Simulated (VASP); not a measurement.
A run of VASP 6.6.1 is set up as follows.

INCAR

```
SYSTEM = H4C
ALGO = Normal
EDIFF = 1E-6
ENCUT = 520
GGA = PE
GGA_COMPAT = .FALSE.
ISIF = 2
ISMEAR = -1
IVDW = 12
LASPH = .TRUE.
LCHARG = .TRUE.
LELF = .TRUE.
LREAL = Auto
LVHAR = .TRUE.
LWAVE = .FALSE.
NBANDS = 58
NELM = 120
PREC = Accurate
SIGMA = 0.02
```

Contents of KPOINTS:

```
k-points
0
G
  1 1 1
  0 0 0
```

POSCAR

```
H4C
1.0
    7.3876590000      0.0000000000      0.0000000000
    0.0000000000      7.3876590000      0.0000000000
    0.0000000000      0.0000000000      7.3876590000
C H
8 32
Direct
    0.0790507521      0.8981329539      0.6168801240
    0.7581021268      0.2903490808      0.8864648463
    0.8141550659      0.4291210517      0.3437895550
    0.2936924945      0.3648110992      0.5177012095
    0.5628575981      0.8668916635      0.1730453449
    0.2084828225      0.6299018404      0.0146189747
    0.5596630814      0.8582691757      0.6913556784
    0.1055138035      0.0845193315      1.0847956030
    0.1570592254      1.0319913250      0.5861396689
   -0.0705771612      0.9167315384      0.5890905360
    0.0923567263      0.8684347775      0.7544609192
    0.1186979529      0.7790830627      0.5292474923
    0.7410331202      0.1507784807      0.9436683529
    0.8736597074      0.2894286268      0.7989946477
    0.7827242703      0.4051215683      0.9862934930
    0.6420707832      0.3394850791      0.7979388329
    0.8246996782      0.3061050869      0.4277674430
    0.8170111804      0.5414435073      0.4506705033
    0.6917888332      0.4167355315      0.2654968238
    0.9350864733      0.4236118641      0.2519607361
    0.2248885608      0.2590401100      0.4345625590
    0.3753286393      0.2914048957      0.6148361748
    0.1960973023      0.4491273893      0.5738759734
    0.3669091927      0.4531205352      0.4159910467
    0.5222357989      0.7520785678      0.2445835684
    0.6524800346      0.8130451067      0.0688310059
    0.6396072152      0.9620638960      0.2497272817
    0.4426977477      0.9277905220      0.1251952750
    0.0688851502      0.5804680481     -0.0156883256
    0.2268919018      0.7055685705      0.1439156843
    0.2557237685      0.7064484162     -0.0993413475
    0.2790329115      0.4968691706      0.0111131280
    0.5332000299      0.9388765778      0.8060604855
    0.6956601543      0.7979252968      0.6966347526
    0.5399816099      0.9327853384      0.5694090645
    0.4441325730      0.7585758899      0.6946314117
    0.0734197396      0.0527772059      1.2270192763
    0.2512433235      0.0901503440      1.0649923068
    0.0599377963      0.2221407350      1.0478691558
    0.0292514855      0.0062130642      0.9952814552
```

Potentials or basis: VASP PAW PBE potentials, release 64 (C, H).

Run with:

```bash
$ cat potpaw_PBE.64/C/POTCAR potpaw_PBE.64/H/POTCAR > POTCAR
$ mpirun -np 1 vasp_gam > vasp.out
```

Task: What does it give for the pressure?

Result: 0.4 GPa.

Task: Predict the band gap on the k mesh.

Result: 7.05 eV.

Task: What does it give for the largest force?

Result: 3.067 eV/Å.

Task: Predict the dispersion energy per atom.

Result: -0.033 eV.

Forces in eV/Å, atoms in the order of the input:
```
C   -0.716  1.203 -2.728
C   -1.087  1.221  0.081
C    1.309 -0.067  1.348
C    0.877 -0.916 -2.680
C    1.200 -0.052 -0.847
C   -0.481 -1.547  0.276
C   -0.901 -1.732 -0.241
C    0.265  2.122  1.099
H   -0.951 -1.832  0.156
H    1.131  0.219  0.109
H    0.290 -0.505  1.606
H    0.146  0.954  0.593
H   -0.189  1.081 -0.079
H    0.773 -0.164 -0.572
H   -0.297 -1.324 -0.480
H    0.593 -0.755  0.757
H   -0.060 -0.099 -0.150
H   -0.096 -0.629 -1.458
H   -0.519  0.393 -0.140
H   -0.653  0.504  0.628
H    0.117  0.476  0.275
H    0.500  0.294  0.266
H   -1.485  1.008  1.223
H    0.066 -0.778  0.917
H   -0.360 -1.351  1.506
H   -0.137  0.218 -0.458
H    0.423  0.499  0.826
H   -0.787  0.618 -0.829
H    0.172  0.826  0.426
H   -0.343 -0.600 -0.643
H    0.260  0.454 -0.376
H    0.377  0.600  0.388
H    0.094  1.045  0.999
H   -0.466 -0.131  0.072
H    0.095  0.665 -0.753
H    1.131  0.086 -0.141
H    0.008  0.142 -0.294
H    0.144 -0.506 -0.232
H    0.019 -0.089  0.614
H   -0.461 -1.549 -1.064
```

Caveat: the k points lie up to 0.85 Å⁻¹ apart; the atoms stand as in a frame of molecular dynamics.

The PBE+D3(BJ) single point behind this (40 atoms in its input) needed 1.7 min of wall time on one MPI rank of Intel Xeon (Emerald Rapids). The host was shared, so the time is rough.
